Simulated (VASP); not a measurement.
# SiGe in VASP: further runs

SiGe is run at these levels: LDA; tasks: single point.

Everything below comes from runs of VASP 6.6.1. Logs are shortened: lines on timing, memory, paths and dates and some standing lists are left out, and cuts for length are marked.

## (1) The cell of the first run

The cell holds a slab with vacuum, 2 atoms: a = 3.980 Å, b = 3.980 Å, c = 28.000 Å, α = 90.00°, β = 90.00°, γ = 120.00°.

## (2) Single point, LDA

INCAR

```
SYSTEM = SiGe
ALGO = Normal ; DIPOL = 0.5 0.5 0.500
EDIFF = 1E-6 ; ENCUT = 410
GGA = CA ; GGA_COMPAT = .False.
IDIPOL = 3 ; ISIF = 2
ISMEAR = 0 ; LASPH = .True.
LCHARG = .True. ; LDIPOL = .True.
LELF = .True. ; LREAL = .False.
LVACPOTAV = .True. ; LVHAR = .True.
LWAVE = .False. ; NBANDS = 16
NELM = 120 ; NELMDL = -8
PREC = Accurate ; SIGMA = 0.1
```

KPOINTS

```
k-points
0
Gamma
  12 12 1
  0 0 0
```

POSCAR

```
SiGe
1.0
    3.9800000000      0.0000000000      0.0000000000
   -1.9900000000      3.4467811071      0.0000000000
    0.0000000000      0.0000000000     28.0000000000
Si Ge
1 1
Direct
    0.3333333333      0.6666666667      0.5153035714
    0.6666666667      0.3333333333      0.4846964286
```

Potentials or basis: VASP PAW LDA potentials, release 64 (Si, Ge_d).

Launch:

```bash
$ cat potpaw_LDA.64/Si/POTCAR potpaw_LDA.64/Ge_d/POTCAR > POTCAR
$ mpirun -np 1 vasp_std > vasp.out
```

OUTCAR:

```text
SYSTEM = SiGe
   EDIFF = 1E-6
   ENCUT = 410
   GGA = CA
   ISIF = 2
   ISMEAR = 0
   LASPH = .True.
   LREAL = .False.
   NELM = 120
   NELMDL = -8
   PREC = Accurate

 ion  position               nearest neighbor table
   1  0.333  0.667  0.515-   2 2.45   2 2.45   2 2.45
   2  0.667  0.333  0.485-   1 2.45   1 2.45   1 2.45

  LATTYP: Found a hexagonal cell.
 ALAT       =     3.9800000000
 C/A-ratio  =     7.0351758794

  Lattice vectors:

 A1 = (   3.9800000000,   0.0000000000,   0.0000000000)
 A2 = (  -1.9900000000,   3.4467811071,   0.0000000000)
 A3 = (   0.0000000000,   0.0000000000,  28.0000000000)

Analysis of symmetry for initial positions (statically):
=====================================================================
 Subroutine PRICEL returns:
 Original cell was already a primitive cell.

 Routine SETGRP: Setting up the symmetry group for a
 hexagonal supercell.

 Subroutine GETGRP returns: Found  6 space group operations
 (whereof  6 operations were pure point group operations)
 out of a pool of 24 trial point group operations.

The static configuration has the point symmetry C_3v.

Analysis of symmetry for dynamics (positions and initial velocities):
=====================================================================
 Subroutine PRICEL returns:
 Original cell was already a primitive cell.

 Routine SETGRP: Setting up the symmetry group for a
 hexagonal supercell.

 Subroutine GETGRP returns: Found  6 space group operations
 (whereof  6 operations were pure point group operations)
 out of a pool of 24 trial point group operations.

The dynamic configuration has the point symmetry C_3v.

 Subroutine INISYM returns: Found  6 space group operations
 (whereof  6 operations are pure point group operations),
 and found     1 'primitive' translations

----------------------------------------------------------------------------------------

                                     Primitive cell

  volume of cell :     384.1093

  direct lattice vectors                    reciprocal lattice vectors
     3.980000000  0.000000000  0.000000000     0.251256281  0.145062882  0.000000000
    -1.990000000  3.446781107  0.000000000     0.000000000  0.290125763  0.000000000
     0.000000000  0.000000000 28.000000000     0.000000000  0.000000000  0.035714286

  length of vectors
     3.980000000  3.980000000 28.000000000     0.290125763  0.290125763  0.035714286

[... 79 lines left out ...]
   NFREE  =      0    steps in history (QN), initial steepest desc. (CG)
   ISIF   =      2    stress and relaxation
   ISYM   =      2    0-nonsym 1-usesym 2-fastsym
   POTIM  = 0.5000    time-step for ionic-motion
   TEBEG  =    0.0;   TEEND  =   0.0 temperature during run
   PSTRESS=    0.0 pullay stress
   NELECT =      18.0000    total number of electrons
   NUPDOWN=      -1.0000    fix difference up-down
   EMIN   =  10.00;   EMAX   =-10.00  energy-range for DOS
   EFERMI =   0.00;   METHOD = LEGACY
   ISMEAR =     0;   SIGMA  =   0.10  broadening in eV -4-tet -1-fermi 0-gaus
   EFERMI_NEDOS =   21; number of points for ismear=-14 and -15
   IALGO  =     38    algorithm
   IMIX   =      4    mixing-type and parameters
     AMIX     =   0.40;   BMIX     =  1.00
     AMIX_MAG =   1.60;   BMIX_MAG =  1.00
  volume/ion in A,a.u.               =     192.05      1296.05
  Fermi-wavevector in a.u.,A,eV,Ry     =   0.590220  1.115354  4.739724  0.348360
  Thomas-Fermi vector in A             =   1.638177
   LORBIT       =      0    0 simple, 1 ext, 2 COOP (PROOUT), +10 PAW based schemes
   GGA     = CA    functional components
   LHFCALC =     F    Hartree Fock is set to
   AEXX    =    0.0000 exact exchange contribution
   IVDW    =     0    specifies the selected vdW correction
   LEPSILON=     F    determine dielectric tensor
   LRPA    =     F    only Hartree local field effects (RPA)
 non-spin polarized calculation
 Gauss-broadening in eV      SIGMA  =   0.10
  energy-cutoff  :      410.00
  volume of cell :      384.11
 maximum number of plane-waves:      7331
 NGX is ok and might be reduce to    28
   NGX = 13   NGY = 13   NGZ = 93

 dipolmoment           0.000000      0.000000     -0.000240 electrons x Angstroem

 number of electron      17.9999987 magnetization

 dipolmoment           0.000000      0.000000      0.002645 electrons x Angstroem

 Free energy of the ion-electron system (eV)
  ---------------------------------------------------
  ext. energy  EPLUGINS =         0.00000000
  ---------------------------------------------------
  free energy    TOTEN  =        -9.48445754 eV

  energy without entropy =       -9.48227577  energy(sigma->0) =       -9.48336665

 E-fermi :  -3.6985     XC(G=0):  -1.6679

 val. band max:       -3.7128720205   @ k =   0.0000   0.0000   0.0000
 cond. band min:      -3.2904814094   @ k =   0.3333   0.2500   0.0000
 fundamental gap:      0.4223906110
 Fermi energy:        -3.6984606638

 k-point     1 :       0.0000    0.0000    0.0000
  band No.  band energies     occupation
      1     -27.8834      2.00000
      2     -27.8544      2.00000
      3     -27.8544      2.00000
      4     -27.7820      2.00000
      5     -27.7820      2.00000
      6     -14.1579      2.00000
[... 338 lines left out ...]
      3     -27.8560      2.00000
      4     -27.7796      2.00000
      5     -27.7769      2.00000
      6     -11.5576      2.00000
[... 8 lines left out ...]
     15       3.2280      0.00000
     16       3.4583      0.00000

------------------------ aborting loop because EDIFF is reached ----------------------------------------

 vacuum level on the upper side and lower side of the slab       (xc-potential included)        -0.098        -0.122

  FORCE on cell =-STRESS in cart. coord.  units (eV):
  Direction    XX          YY          ZZ          XY          YZ          ZX
  --------------------------------------------------------------------------------------
  -------------------------------------------------------------------------------------
  Total       -2.4357827     -2.4357827     -1.2309675      0.0000000     -0.0000000      0.0000000
  in kB      -10.1600142    -10.1600142     -5.1345497      0.0000000     -0.0000000      0.0000000
  external PRESSURE =      -8.4848594 kB  Pullay stress =       0.0000000 kB

 VOLUME and BASIS-vectors are now :
 -----------------------------------------------------------------------------
  energy-cutoff  :      410.00
  volume of cell :      384.11
      direct lattice vectors                 reciprocal lattice vectors
     3.980000000  0.000000000  0.000000000     0.251256281  0.145062882  0.000000000
    -1.990000000  3.446781107  0.000000000     0.000000000  0.290125763  0.000000000
     0.000000000  0.000000000 28.000000000     0.000000000  0.000000000  0.035714286

 POSITION                                       TOTAL-FORCE (eV/Angst)
 -----------------------------------------------------------------------------------
     -0.00000      2.29785     14.42850        -0.000000      0.000000     -1.369990
      1.99000      1.14893     13.57150         0.000000     -0.000000      1.369990
 -----------------------------------------------------------------------------------
    total drift:                               -0.000001      0.000000      0.000561

  FREE ENERGIE OF THE ION-ELECTRON SYSTEM (eV)
  ---------------------------------------------------
  free  energy   TOTEN  =        -9.4844575423 eV

  energy  without entropy=       -9.4822757663  energy(sigma->0) =       -9.48336665

 vacuum level on the upper side and lower side of the slab         1.096         1.061
```

OSZICAR:

```text
N       E                     dE             d eps       ncg     rms          rms(c)
DAV:   1     0.747850973546E+02    0.74785E+02   -0.72072E+03   744   0.744E+02
DAV:   2    -0.235571659647E+01   -0.77141E+02   -0.75248E+02   720   0.171E+02
DAV:   3    -0.941478033078E+01   -0.70591E+01   -0.70357E+01   832   0.641E+01
[... 18 lines left out ...]
DAV:  22    -0.948444591871E+01   -0.20019E-04   -0.89577E-07   688   0.262E-03    0.689E-04
DAV:  23    -0.948445343779E+01   -0.75191E-05   -0.22501E-07   624   0.164E-03    0.491E-04
DAV:  24    -0.948445606777E+01   -0.26300E-05   -0.39752E-08   608   0.958E-04    0.174E-04
DAV:  25    -0.948445726745E+01   -0.11997E-05   -0.16080E-08   544   0.528E-04    0.231E-04
DAV:  26    -0.948445754226E+01   -0.27481E-06   -0.25984E-09   624   0.375E-04
   1 F= -.94844575E+01 E0= -.94833667E+01  d E =-.218178E-02
```

It took 2.5 min on 1 thread of Intel Xeon 8481C, shared host; peak memory 0.34 GiB.

What came out:

* Free energy: -9.4845 eV
* Largest force: 1.370 eV/Å
* Band gap on the k mesh: zero (bands 9 and 10 overlap by 0.01 eV)
* Work function of the upper face: 4.79 eV
* Work function of the lower face: 4.76 eV

Forces on the atoms (eV/Å):
```
Si   0.000  0.000 -1.370
Ge   0.000  0.000  1.370
```

Levels at points of the mesh, in eV from the Fermi level:
```
           k point  band 7  band 8  band 9  band 10  band 11  band 12
(0.00, 0.00, 0.00)   -3.46   -0.01   -0.01     1.60     1.89     3.87
(0.50, 0.00, 0.00)   -6.53   -1.48   -1.15     0.52     1.98     5.02
```

## (3) Single point, LDA

INCAR

```
PREC = Accurate
ENCUT = 410
EDIFF = 1E-6
ISMEAR = 0
SIGMA = 0.1
LREAL = False
LASPH = True
NELM = 120
ALGO = Normal
ISIF = 2
LWAVE = False
LCHARG = True
LDIPOL = True
IDIPOL = 3
DIPOL = 0.5 0.5 0.500
GGA = CA
LELF = True
LVHAR = True
LVACPOTAV = True
NBANDS = 16
GGA_COMPAT = False
NELMDL = -8
```

KPOINTS

```
Automatic mesh
0
Gamma
  12 12 1
```

POSCAR

```
SiGe
1.0
    3.9800000000      0.0000000000      0.0000000000
   -1.9900000000      3.4467811071      0.0000000000
    0.0000000000      0.0000000000     28.0000000000
Si Ge
1 1
Direct
    0.3333333333      0.6666666667      0.5025535714
    0.6666666667      0.3333333333      0.4974464286
```

Potentials or basis: VASP PAW LDA potentials, release 64 (Si, Ge_d).

Launch:

```bash
$ cat potpaw_LDA.64/Si/POTCAR potpaw_LDA.64/Ge_d/POTCAR > POTCAR
$ mpirun -np 1 vasp_std > vasp.out
```

OUTCAR:

```text
PREC = Accurate
   ENCUT = 410
   EDIFF = 1E-6
   ISMEAR = 0
   LREAL = False
   LASPH = True
   NELM = 120
   ISIF = 2
   GGA = CA
   NELMDL = -8

 ion  position               nearest neighbor table
   1  0.333  0.667  0.503-   2 2.30   2 2.30   2 2.30
   2  0.667  0.333  0.497-   1 2.30   1 2.30   1 2.30

  LATTYP: Found a hexagonal cell.
 ALAT       =     3.9800000000
 C/A-ratio  =     7.0351758794

  Lattice vectors:

 A1 = (   3.9800000000,   0.0000000000,   0.0000000000)
 A2 = (  -1.9900000000,   3.4467811071,   0.0000000000)
 A3 = (   0.0000000000,   0.0000000000,  28.0000000000)

Analysis of symmetry for initial positions (statically):
=====================================================================
 Subroutine PRICEL returns:
 Original cell was already a primitive cell.

 Routine SETGRP: Setting up the symmetry group for a
 hexagonal supercell.

 Subroutine GETGRP returns: Found  6 space group operations
 (whereof  6 operations were pure point group operations)
 out of a pool of 24 trial point group operations.

The static configuration has the point symmetry C_3v.

Analysis of symmetry for dynamics (positions and initial velocities):
=====================================================================
 Subroutine PRICEL returns:
 Original cell was already a primitive cell.

 Routine SETGRP: Setting up the symmetry group for a
 hexagonal supercell.

 Subroutine GETGRP returns: Found  6 space group operations
 (whereof  6 operations were pure point group operations)
 out of a pool of 24 trial point group operations.

The dynamic configuration has the point symmetry C_3v.

 Subroutine INISYM returns: Found  6 space group operations
 (whereof  6 operations are pure point group operations),
 and found     1 'primitive' translations

----------------------------------------------------------------------------------------

                                     Primitive cell

  volume of cell :     384.1093

[... 107 lines left out ...]
   GGA     = CA    functional components
   LHFCALC =     F    Hartree Fock is set to
   AEXX    =    0.0000 exact exchange contribution
   IVDW    =     0    specifies the selected vdW correction
   LEPSILON=     F    determine dielectric tensor
   LRPA    =     F    only Hartree local field effects (RPA)
 non-spin polarized calculation
 Gauss-broadening in eV      SIGMA  =   0.10
  energy-cutoff  :      410.00
  volume of cell :      384.11
 maximum number of plane-waves:      7331
 NGX is ok and might be reduce to    28
   NGX = 13   NGY = 13   NGZ = 93

 dipolmoment           0.000000      0.000000     -0.000144 electrons x Angstroem

 number of electron      17.9999985 magnetization

 dipolmoment           0.000000      0.000000      0.001294 electrons x Angstroem

 Free energy of the ion-electron system (eV)
  ---------------------------------------------------
  ext. energy  EPLUGINS =         0.00000000
  ---------------------------------------------------
  free energy    TOTEN  =        -9.64840144 eV

  energy without entropy =       -9.64653242  energy(sigma->0) =       -9.64746693

 E-fermi :  -3.5910     XC(G=0):  -1.6175

 val. band max:       -4.1345082144   @ k =   0.3333   0.2500   0.0000
 cond. band min:      -3.5858104377   @ k =   0.3333   0.3333   0.0000
 fundamental gap:      0.5486977767
 Fermi energy:        -3.5910480428

 k-point     1 :       0.0000    0.0000    0.0000
  band No.  band energies     occupation
      1     -28.5999      2.00000
      2     -28.5986      2.00000
      3     -28.5986      2.00000
      4     -28.5646      2.00000
      5     -28.5646      2.00000
      6     -15.3812      2.00000
[... 338 lines left out ...]
      3     -28.5920      2.00000
      4     -28.5668      2.00000
      5     -28.5664      2.00000
      6     -12.7302      2.00000
[... 8 lines left out ...]
     15       3.6240      0.00000
     16       3.6740      0.00000

------------------------ aborting loop because EDIFF is reached ----------------------------------------

 vacuum level on the upper side and lower side of the slab       (xc-potential included)        -0.125        -0.136

  FORCE on cell =-STRESS in cart. coord.  units (eV):
  Direction    XX          YY          ZZ          XY          YZ          ZX
  --------------------------------------------------------------------------------------
  -------------------------------------------------------------------------------------
  Total       -1.4472255     -1.4472255     -0.0335285      0.0000000      0.0000000      0.0000000
  in kB       -6.0365941     -6.0365941     -0.1398524      0.0000000      0.0000000      0.0000000
  external PRESSURE =      -4.0710135 kB  Pullay stress =       0.0000000 kB

 VOLUME and BASIS-vectors are now :
 -----------------------------------------------------------------------------
  energy-cutoff  :      410.00
  volume of cell :      384.11
      direct lattice vectors                 reciprocal lattice vectors
     3.980000000  0.000000000  0.000000000     0.251256281  0.145062882  0.000000000
    -1.990000000  3.446781107  0.000000000     0.000000000  0.290125763  0.000000000
     0.000000000  0.000000000 28.000000000     0.000000000  0.000000000  0.035714286

 POSITION                                       TOTAL-FORCE (eV/Angst)
 -----------------------------------------------------------------------------------
     -0.00000      2.29785     14.07150         0.000000     -0.000000      0.156461
      1.99000      1.14893     13.92850        -0.000000      0.000000     -0.156461
 -----------------------------------------------------------------------------------
    total drift:                               -0.000000     -0.000001      0.000031

  FREE ENERGIE OF THE ION-ELECTRON SYSTEM (eV)
  ---------------------------------------------------
  free  energy   TOTEN  =        -9.6484014392 eV

  energy  without entropy=       -9.6465324231  energy(sigma->0) =       -9.64746693

 vacuum level on the upper side and lower side of the slab         1.154         1.137
```

Run time: 2.7 min. Hardware: 1 thread of Intel Xeon (Emerald Rapids), shared host; peak memory 0.33 GiB.

Results:

```yaml
Free_energy: -9.6484 eV
Largest_force: 0.156 eV/Å
Band_gap_on_the_k_mesh: 0.01 eV (least direct gap 0.03 eV)
Work_function_of_the_upper_face: 4.75 eV
Work_function_of_the_lower_face: 4.73 eV
```

Forces in eV/Å, atoms in the order of the input:
```
Si   0.000  0.000  0.156
Ge   0.000  0.000 -0.156
```

Levels at points of the mesh, in eV from the valence-band top:
```tsv
k point	band 7	band 8	band 9	band 10	band 11	band 12
(0.00, 0.00, 0.00)	-3.07	-1.69	-1.69	0.01	2.85	2.85
(0.50, 0.00, 0.00)	-7.81	-3.12	-0.98	0.49	0.75	5.87
```

Caveat: the smearing spreads over this small gap; semilocal functionals underestimate gaps, and a narrow one can read as zero.

## (4) Single point, LDA

This run uses another cell than the first one.

INCAR

```
SYSTEM = SiGe
ALGO = Normal ; DIPOL = 0.5 0.5 0.500
EDIFF = 1E-6 ; ENCUT = 410
GGA_COMPAT = .False. ; IDIPOL = 3
ISIF = 2 ; ISMEAR = 0
LASPH = .True. ; LCHARG = .True.
LDIPOL = .True. ; LELF = .True.
LREAL = .False. ; LVACPOTAV = .True.
LVHAR = .True. ; LWAVE = .False.
NBANDS = 16 ; NELM = 120
NELMDL = -8 ; PREC = Accurate
SIGMA = 0.1
```

KPOINTS

```
k-points
0
Gamma
  12 12 1
  0 0 0
```

POSCAR

```
SiGe
1.0
    3.9310000000      0.0000000000      0.0000000000
   -1.9655000000      3.4043458623      0.0000000000
    0.0000000000      0.0000000000     28.0000000000
Si Ge
1 1
Direct
    0.3333333333      0.6666666667      0.5127500000
    0.6666666667      0.3333333333      0.4872500000
```

Launch:

```bash
$ cat potpaw_LDA.64/Si/POTCAR potpaw_LDA.64/Ge_d/POTCAR > POTCAR
$ mpirun -np 1 vasp_std > vasp.out
```

It took 2.3 min on 1 thread of Intel Xeon (Emerald Rapids), shared host; peak memory 0.33 GiB.

It converged, with:

| Quantity | Value |
| --- | --- |
| Free energy | -9.6796 eV |
| Largest force | 0.683 eV/Å |
| Band gap on the k mesh | 0.03 eV |
| Ionisation potential of the upper face | 4.81 eV |

Forces on the atoms (eV/Å):
```
Si   0.000  0.000 -0.683
Ge   0.000  0.000  0.683
```

Levels at points of the mesh, in eV from the valence-band top:
| k point | band 6 | band 7 | band 8 | band 9 | band 10 | band 11 | band 12 | band 13 |
| --- | --- | --- | --- | --- | --- | --- | --- | --- |
| (0.00, 0.00, 0.00) | -10.94 | -3.34 | -0.38 | -0.38 | 1.48 | 2.18 | 3.75 | 3.75 |
| (0.50, 0.00, 0.00) | -8.86 | -6.88 | -1.89 | -1.09 | 0.62 | 1.71 | 5.33 | 6.41 |

Caveat: semilocal functionals underestimate gaps, and a narrow one can read as zero.

## (5) The runs side by side

```tsv
cell	gap on the mesh (eV)	largest force (eV/Å)	work function (eV)
a = 3.980, b = 3.980, c = 28.000 Å, angles 90.0, 90.0, 120.0°, 2 atoms, atomic positions A	none	1.37	4.79
a = 3.980, b = 3.980, c = 28.000 Å, angles 90.0, 90.0, 120.0°, 2 atoms, atomic positions B	0.01	0.16	4.75
a = 3.931, b = 3.931, c = 28.000 Å, angles 90.0, 90.0, 120.0°, 2 atoms, atomic positions C	0.03	0.68	-
```

Alike in all rows: task single point; level LDA; potentials or basis VASP PAW LDA potentials, release 64 (Si, Ge_d); no spin polarisation; k mesh 12 × 12 × 1; cutoff (eV) 410; smearing gaussian 0.1 eV.

Caveats: semilocal functionals underestimate gaps, and a narrow one can read as zero (at least some runs); the smearing spreads over this small gap (at least some runs).

Total energies depend on the potentials used, so only differences within one code and one set of settings carry meaning.

The gap in the log of VASP goes by the Fermi energy; the results here count the filled bands.